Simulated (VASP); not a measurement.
# Rb2Ge in VASP: further runs

The runs below take Rb2Ge through single point, with PBE.

All numbers are computed with VASP 6.6.1; they aren't measurements. Logs are shortened: lines on timing, memory, paths and dates and some standing lists are left out, and cuts for length are marked.

## Step 1: The cell of the first run

The structure is tetragonal, space group I4/mmm (No. 139). Conventional cell: a = 6.591 Å, b = 6.591 Å, c = 7.613 Å, α = 90.00°, β = 90.00°, γ = 90.00°. Within 4.3 Å of Rb (site symmetry mmm) lie 2 Ge at 3.30 Å and 2 Rb at 3.81 Å. Within 4.3 Å of Ge (site symmetry 4/mmm) lie 4 Rb at 3.30 Å.

The cell was generated, and may not be a known phase.

## Step 2: Single point, PBE

Contents of INCAR:

```
ALGO = Normal ; EDIFF = 1E-6
ENCUT = 500 ; GGA = PE
GGA_COMPAT = F ; ISIF = 2
ISMEAR = 0 ; LASPH = T
LCHARG = F ; LREAL = F
LWAVE = F ; NBANDS = 23
NELM = 120 ; PREC = Accurate
SIGMA = 0.2
```

Contents of KPOINTS:

```
k-points
0
Gamma
  5 5 5
```

Contents of POSCAR:

```
Rb2Ge
1.0
   -3.2956083460      3.2956083460      3.8065119403
    3.2956083460     -3.2956083460      3.8065119403
    3.2956083460      3.2956083460     -3.8065119403
Rb Ge
2 1
Direct
    0.5000000000      0.0000000000      0.5000000000
    0.0000000000      0.5000000000      0.5000000000
    0.0000000000      0.0000000000      0.0000000000
```

Potentials or basis: VASP PAW PBE potentials, release 64 (Rb_sv, Ge_d).

Started as:

```bash
> cat potpaw_PBE.64/Rb_sv/POTCAR potpaw_PBE.64/Ge_d/POTCAR > POTCAR
> mpirun -np 1 vasp_std > vasp.out
```

OUTCAR:

```text
EDIFF = 1E-6
   ENCUT = 500
   GGA = PE
   ISIF = 2
   ISMEAR = 0
   LASPH = T
   LREAL = F
   NELM = 120
   PREC = Accurate

 ion  position               nearest neighbor table
   1  0.500  0.000  0.500-   3 3.30   3 3.30   2 3.81   2 3.81   2 4.66   2 4.66   2 4.66   2 4.66

   2  0.000  0.500  0.500-   3 3.30   3 3.30   1 3.81   1 3.81   1 4.66   1 4.66   1 4.66   1 4.66

   3  0.000  0.000  0.000-   1 3.30   2 3.30   2 3.30   1 3.30

  LATTYP: Found a body centered tetragonal cell.
 ALAT       =     6.5912166920
 C/A-ratio  =     1.1550255797

  Lattice vectors:

 A1 = (  -3.2956083460,   3.2956083460,   3.8065119403)
 A2 = (   3.2956083460,  -3.2956083460,   3.8065119403)
 A3 = (   3.2956083460,   3.2956083460,  -3.8065119403)

Analysis of symmetry for initial positions (statically):
=====================================================================
 Subroutine PRICEL returns:
 Original cell was already a primitive cell.

 Routine SETGRP: Setting up the symmetry group for a
 body centered tetragonal supercell.

 Subroutine GETGRP returns: Found 16 space group operations
 (whereof 16 operations were pure point group operations)
 out of a pool of 16 trial point group operations.

The static configuration has the point symmetry D_4h.

Analysis of symmetry for dynamics (positions and initial velocities):
=====================================================================
 Subroutine PRICEL returns:
 Original cell was already a primitive cell.

 Routine SETGRP: Setting up the symmetry group for a
 body centered tetragonal supercell.

 Subroutine GETGRP returns: Found 16 space group operations
 (whereof 16 operations were pure point group operations)
 out of a pool of 16 trial point group operations.

The dynamic configuration has the point symmetry D_4h.

 Subroutine INISYM returns: Found 16 space group operations
 (whereof 16 operations are pure point group operations),
 and found     1 'primitive' translations

----------------------------------------------------------------------------------------

                                     Primitive cell

  volume of cell :     165.3706
[... 76 lines left out ...]
   ISTART =      0    job   : 0-new  1-cont  2-samecut
   ICHARG =      2    charge: 1-file 2-atom 10-const
   ISPIN  =      1    spin polarized calculation?
   LNONCOLLINEAR =      F non collinear calculations
   LSORBIT =      F    spin-orbit coupling
   LASPH  =      T    aspherical Exc in radial PAW
   ENCUT  =  500.0 eV  36.75 Ry    6.06 a.u.  10.97 10.97 10.97*2*pi/ulx,y,z
   NELM   =    120;   NELMIN=  2; NELMDL= -5     # of ELM steps
   EDIFF  = 0.1E-05   stopping-criterion for ELM
   LREAL  =      F    real-space projection
   EDIFFG = 0.1E-04   stopping-criterion for IOM
   NSW    =      0    number of steps for IOM
   IBRION =     -1    ionic relax: 0-MD 1-quasi-New 2-CG
   NFREE  =      0    steps in history (QN), initial steepest desc. (CG)
   ISIF   =      2    stress and relaxation
   ISYM   =      2    0-nonsym 1-usesym 2-fastsym
   POTIM  = 0.5000    time-step for ionic-motion
   TEBEG  =    0.0;   TEEND  =   0.0 temperature during run
   PSTRESS=    0.0 pullay stress
   NELECT =      32.0000    total number of electrons
   NUPDOWN=      -1.0000    fix difference up-down
   EMIN   =  10.00;   EMAX   =-10.00  energy-range for DOS
   EFERMI =   0.00;   METHOD = LEGACY
   ISMEAR =     0;   SIGMA  =   0.20  broadening in eV -4-tet -1-fermi 0-gaus
   EFERMI_NEDOS =   21; number of points for ismear=-14 and -15
   IALGO  =     38    algorithm
   IMIX   =      4    mixing-type and parameters
     AMIX     =   0.40;   BMIX     =  1.00
     AMIX_MAG =   1.60;   BMIX_MAG =  1.00
  volume/ion in A,a.u.               =      55.12       371.99
  Fermi-wavevector in a.u.,A,eV,Ry     =   0.946903  1.789387 12.199321  0.896625
  Thomas-Fermi vector in A             =   2.074945
   LORBIT       =      0    0 simple, 1 ext, 2 COOP (PROOUT), +10 PAW based schemes
   GGA     = PE    functional components
   LHFCALC =     F    Hartree Fock is set to
   AEXX    =    0.0000 exact exchange contribution
   IVDW    =     0    specifies the selected vdW correction
   LEPSILON=     F    determine dielectric tensor
   LRPA    =     F    only Hartree local field effects (RPA)
 non-spin polarized calculation
 Gauss-broadening in eV      SIGMA  =   0.20
  energy-cutoff  :      500.00
  volume of cell :      165.37
 maximum number of plane-waves:      4219
 NGX is ok and might be reduce to    48

 number of electron      32.0000008 magnetization

 Free energy of the ion-electron system (eV)
  ---------------------------------------------------
  ext. energy  EPLUGINS =         0.00000000
  ---------------------------------------------------
  free energy    TOTEN  =        -4.93364934 eV

  energy without entropy =       -4.83085400  energy(sigma->0) =       -4.88225167

 E-fermi :   0.2617     XC(G=0):  -6.5545

 val. band max:        0.2536355388   @ k =  -0.4000   0.2000  -0.0000
 cond. band min:       0.2764751256   @ k =   0.4000   0.2000   0.0000
 fundamental gap:      0.0228395869
 Fermi energy:         0.2617136277

 k-point     1 :       0.0000    0.0000    0.0000
  band No.  band energies     occupation
      1     -27.7062      2.00000
      2     -27.6511      2.00000
      3     -23.7793      2.00000
      4     -23.7734      2.00000
      5     -23.7475      2.00000
      6     -23.7475      2.00000
[... 457 lines left out ...]
     22       4.5172      0.00000
     23       4.9620      0.00000

------------------------ aborting loop because EDIFF is reached ----------------------------------------

  FORCE on cell =-STRESS in cart. coord.  units (eV):
  Direction    XX          YY          ZZ          XY          YZ          ZX
  --------------------------------------------------------------------------------------
  -------------------------------------------------------------------------------------
  Total        0.6481756      0.6481756      0.3621453      0.0000000     -0.0000000      0.0000000
  in kB        6.2797861      6.2797861      3.5086094      0.0000000     -0.0000000      0.0000000
  external PRESSURE =       5.3560606 kB  Pullay stress =       0.0000000 kB

 VOLUME and BASIS-vectors are now :
 -----------------------------------------------------------------------------
  energy-cutoff  :      500.00
  volume of cell :      165.37
      direct lattice vectors                 reciprocal lattice vectors
    -3.295608346  3.295608346  3.806511940     0.000000000  0.151717057  0.131353850
     3.295608346 -3.295608346  3.806511940     0.151717057  0.000000000  0.131353850
     3.295608346  3.295608346 -3.806511940     0.151717057  0.151717057  0.000000000

 POSITION                                       TOTAL-FORCE (eV/Angst)
 -----------------------------------------------------------------------------------
      0.00000      3.29561      0.00000         0.000000     -0.000000      0.000000
      3.29561      0.00000      0.00000         0.000000     -0.000000     -0.000000
      0.00000      0.00000      0.00000        -0.000000      0.000000      0.000000
 -----------------------------------------------------------------------------------
    total drift:                               -0.000000     -0.000000      0.000000

  FREE ENERGIE OF THE ION-ELECTRON SYSTEM (eV)
  ---------------------------------------------------
  free  energy   TOTEN  =        -4.9336493437 eV

  energy  without entropy=       -4.8308539982  energy(sigma->0) =       -4.88225167
```

OSZICAR:

```text
N       E                     dE             d eps       ncg     rms          rms(c)
DAV:   1     0.242514549808E+03    0.24251E+03   -0.13995E+04   934   0.162E+03
DAV:   2     0.272604212394E+02   -0.21525E+03   -0.20596E+03   919   0.442E+02
DAV:   3    -0.185544244705E+01   -0.29116E+02   -0.28677E+02  1053   0.118E+02
DAV:   4    -0.540823670964E+01   -0.35528E+01   -0.35435E+01  1488   0.317E+01
DAV:   5    -0.544209337618E+01   -0.33857E-01   -0.33835E-01  1077   0.398E+00    0.362E+00
DAV:   6    -0.498812293870E+01    0.45397E+00   -0.56548E-01  1102   0.353E+00    0.218E+00
DAV:   7    -0.492422617040E+01    0.63897E-01   -0.31434E-01  1005   0.235E+00    0.101E+00
DAV:   8    -0.493420700459E+01   -0.99808E-02   -0.76076E-02  1103   0.191E+00    0.169E-01
DAV:   9    -0.493319005612E+01    0.10169E-02   -0.96931E-03  1031   0.716E-01    0.948E-02
DAV:  10    -0.493355459265E+01   -0.36454E-03   -0.12604E-03  1026   0.243E-01    0.280E-02
DAV:  11    -0.493364340531E+01   -0.88813E-04   -0.21080E-04   947   0.111E-01    0.255E-02
DAV:  12    -0.493364630454E+01   -0.28992E-05   -0.26975E-05  1138   0.275E-02    0.641E-03
DAV:  13    -0.493364901919E+01   -0.27147E-05   -0.78033E-06  1009   0.205E-02    0.266E-03
DAV:  14    -0.493364934370E+01   -0.32450E-06   -0.11299E-06   796   0.517E-03
   1 F= -.49336493E+01 E0= -.48822517E+01  d E =-.102795E+00
```

It took 89 s on 1 thread of Intel Xeon 8481C, shared host; peak memory 0.33 GiB.

What came out:

| Quantity | Value |
| --- | --- |
| Free energy | -4.9336 eV |
| Pressure | 0.5 GPa |
| Band gap on the k mesh | zero (bands 16 and 17 overlap by 0.80 eV) |

## Step 3: Single point, PBE

This run uses another cell than the first one, of 55.36 Å³/atom.

Contents of INCAR:

```
SYSTEM = Rb2Ge
  ALGO = Normal
  EDIFF = 1E-6
  ENCUT = 500
  GGA = PE
  GGA_COMPAT = .False.
  ISIF = 2
  ISMEAR = 0
  LASPH = .True.
  LCHARG = .True.
  LELF = .True.
  LREAL = .False.
  LVHAR = .True.
  LWAVE = .False.
  NBANDS = 23
  NELM = 120
  PREC = Accurate
  SIGMA = 0.2
```

Contents of KPOINTS:

```
k-points
0
Gamma
  5 5 5
  0 0 0
```

Contents of POSCAR:

```
Rb2Ge
1.0
   -3.2902845918      3.2902845918      3.8348786277
    3.2902845918     -3.2902845918      3.8348786277
    3.2902845918      3.2902845918     -3.8348786277
Rb Ge
2 1
Direct
    0.2487674730      0.2487674730      0.0000000000
    0.7512325270      0.7512325270      0.0000000000
    0.2500000000      0.7500000000      0.5000000000
```

Potentials or basis: VASP PAW PBE potentials, release 64 (Rb_sv, Ge_d).

Started as:

```bash
> cat potpaw_PBE.64/Rb_sv/POTCAR potpaw_PBE.64/Ge_d/POTCAR > POTCAR
> mpirun -np 1 vasp_std > vasp.out
```

OUTCAR:

```text
SYSTEM = Rb2Ge
   EDIFF = 1E-6
   ENCUT = 500
   GGA = PE
   ISIF = 2
   ISMEAR = 0
   LASPH = .True.
   LREAL = .False.
   NELM = 120
   PREC = Accurate

 ion  position               nearest neighbor table
   1  0.249  0.249  0.000-   3 3.29   3 3.29   2 3.82   2 3.85   2 4.65   2 4.65   2 4.65   2 4.65

   2  0.751  0.751  0.000-   3 3.29   3 3.29   1 3.82   1 3.85   1 4.65   1 4.65   1 4.65   1 4.65

   3  0.250  0.750  0.500-   2 3.29   1 3.29   2 3.29   1 3.29

  LATTYP: Found a body centered tetragonal cell.
 ALAT       =     6.5805691836
 C/A-ratio  =     1.1655157846

  Lattice vectors:

 A1 = (  -3.2902845918,   3.2902845918,   3.8348786277)
 A2 = (   3.2902845918,  -3.2902845918,   3.8348786277)
 A3 = (   3.2902845918,   3.2902845918,  -3.8348786277)

Analysis of symmetry for initial positions (statically):
=====================================================================
 Subroutine PRICEL returns:
 Original cell was already a primitive cell.

 Routine SETGRP: Setting up the symmetry group for a
[... 160 lines left out ...]
  free energy    TOTEN  =        -4.93381327 eV

  energy without entropy =       -4.83167964  energy(sigma->0) =       -4.88274646

 E-fermi :   0.2493     XC(G=0):  -6.5382

 val. band max:        0.2392340990   @ k =  -0.4000   0.2000  -0.0000
 cond. band min:       0.2633776416   @ k =   0.4000   0.2000   0.0000
 fundamental gap:      0.0241435426
 Fermi energy:         0.2493416766

 k-point     1 :       0.0000    0.0000    0.0000
  band No.  band energies     occupation
      1     -27.7090      2.00000
      2     -27.6573      2.00000
      3     -23.7921      2.00000
      4     -23.7862      2.00000
      5     -23.7598      2.00000
      6     -23.7598      2.00000
[... 457 lines left out ...]
     22       4.5227      0.00000
     23       4.9033      0.00000

------------------------ aborting loop because EDIFF is reached ----------------------------------------

  FORCE on cell =-STRESS in cart. coord.  units (eV):
  Direction    XX          YY          ZZ          XY          YZ          ZX
  --------------------------------------------------------------------------------------
  -------------------------------------------------------------------------------------
  Total        0.7113891      0.7113891      0.2714947      0.0000000      0.0000000      0.0000000
  in kB        6.8633994      6.8633994      2.6193489      0.0000000      0.0000000      0.0000000
  external PRESSURE =       5.4487159 kB  Pullay stress =       0.0000000 kB

 VOLUME and BASIS-vectors are now :
 -----------------------------------------------------------------------------
  energy-cutoff  :      500.00
  volume of cell :      166.07
      direct lattice vectors                 reciprocal lattice vectors
    -3.290284592  3.290284592  3.834878628     0.000000000  0.151962539  0.130382223
     3.290284592 -3.290284592  3.834878628     0.151962539  0.000000000  0.130382223
     3.290284592  3.290284592 -3.834878628     0.151962539  0.151962539  0.000000000

 POSITION                                       TOTAL-FORCE (eV/Angst)
 -----------------------------------------------------------------------------------
      0.00000      0.00000      1.90799         0.000000     -0.000000      0.013698
      0.00000      0.00000      5.76177         0.000000     -0.000000     -0.013698
      3.29028     -0.00000      1.91744        -0.000000      0.000000      0.000000
 -----------------------------------------------------------------------------------
    total drift:                                0.000000     -0.000000      0.000000

  FREE ENERGIE OF THE ION-ELECTRON SYSTEM (eV)
  ---------------------------------------------------
  free  energy   TOTEN  =        -4.9338132703 eV

  energy  without entropy=       -4.8316796406  energy(sigma->0) =       -4.88274646
```

Run time: 90 s. Hardware: 1 thread of Intel Xeon 8481C, shared host; peak memory 0.33 GiB.

Results:

```yaml
Free_energy: -4.9338 eV
Pressure: 0.5 GPa
Largest_force: 0.014 eV/Å
Band_gap_on_the_k_mesh: zero (bands 16 and 17 overlap by 0.79 eV)
```

Forces in eV/Å, atoms in the order of the input:
```
Rb   0.000  0.000  0.014
Rb   0.000  0.000 -0.014
Ge   0.000  0.000  0.000
```

Levels at points of the mesh, in eV from the Fermi level:
```tsv
k point	band 12	band 13	band 14	band 15	band 16	band 17	band 18	band 19	band 20	band 21
(0.00, 0.00, 0.00)	-12.00	-11.86	-7.31	0.26	0.53	0.71	0.71	2.32	2.32	2.63
```

The gap in the log of VASP goes by the Fermi energy; the results here count the filled bands.